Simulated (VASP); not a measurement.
La2MoF: single point with PBE

La2MoF:

```
La Mo F
1.0
     3.53276    0.00000    0.00000
    -0.14229    3.55613    0.00000
    -0.65417   -0.31531   15.21577
La Mo F
4 2 2
Direct
  0.17055 0.69771 0.12894
  0.77489 0.21867 0.62761
  0.20710 0.71944 0.37126
  0.62454 0.14623 0.87308
  0.69643 0.16539 0.25085
  0.12912 0.66455 0.75201
  0.23917 0.23484 0.49589
  0.15819 0.15316 0.00036
```

```yaml
Program: VASP 6.6.1
Task: single point
Functional: PBE
Potentials_or_basis: VASP PAW PBE potentials, release 64 (La, Mo_sv, F)
Cutoff: 600 eV
k_mesh: 6 × 6 × 1
Occupations: gaussian, width 0.1 eV
Spin: no spin polarisation
Dipole_correction: no
Further_INCAR_settings: ALGO = Normal; EDIFF = 1e-06; NBANDS = 53
```

The pressure is 0.4 GPa and the largest force is 0.252 eV/Å. The band gap on the k mesh is zero (bands 43 and 44 overlap by 0.75 eV).

Forces on the atoms (eV/Å):
```
La   0.078 -0.120  0.056
La  -0.139  0.101 -0.084
La   0.089 -0.027  0.084
La   0.131  0.143  0.103
Mo  -0.113  0.111 -0.155
Mo   0.055 -0.194 -0.150
F   -0.032 -0.081  0.116
F   -0.069  0.067  0.030
```

Stress tensor (GPa, compression positive):
```
 0.62  0.15  0.35
 0.15  0.47 -0.13
 0.35 -0.13  0.24
```

Levels at points of the mesh, in eV from the Fermi level:
| k point | band 41 | band 42 | band 43 | band 44 | band 45 | band 46 |
| --- | --- | --- | --- | --- | --- | --- |
| (0.00, 0.00, 0.00) | -0.51 | -0.08 | 0.00 | 0.35 | 0.60 | 0.69 |
| (0.50, 0.00, 0.00) | -0.24 | -0.11 | -0.05 | 0.44 | 1.00 | 1.09 |
| (0.00, 0.50, 0.00) | -0.31 | -0.05 | -0.02 | 0.51 | 1.04 | 1.30 |
| (0.50, 0.50, 0.00) | -0.54 | -0.33 | -0.32 | 0.40 | 0.65 | 1.12 |

Wall time 16 min on 1 thread of Intel Xeon 8259CL, with other jobs on the host, peak memory 0.45 GiB.

Caveat: the k points lie up to 0.41 Å⁻¹ apart, too coarse for converged energies and pressures of a metal; spin-orbit coupling is left out, which moves the levels of the heavy elements.
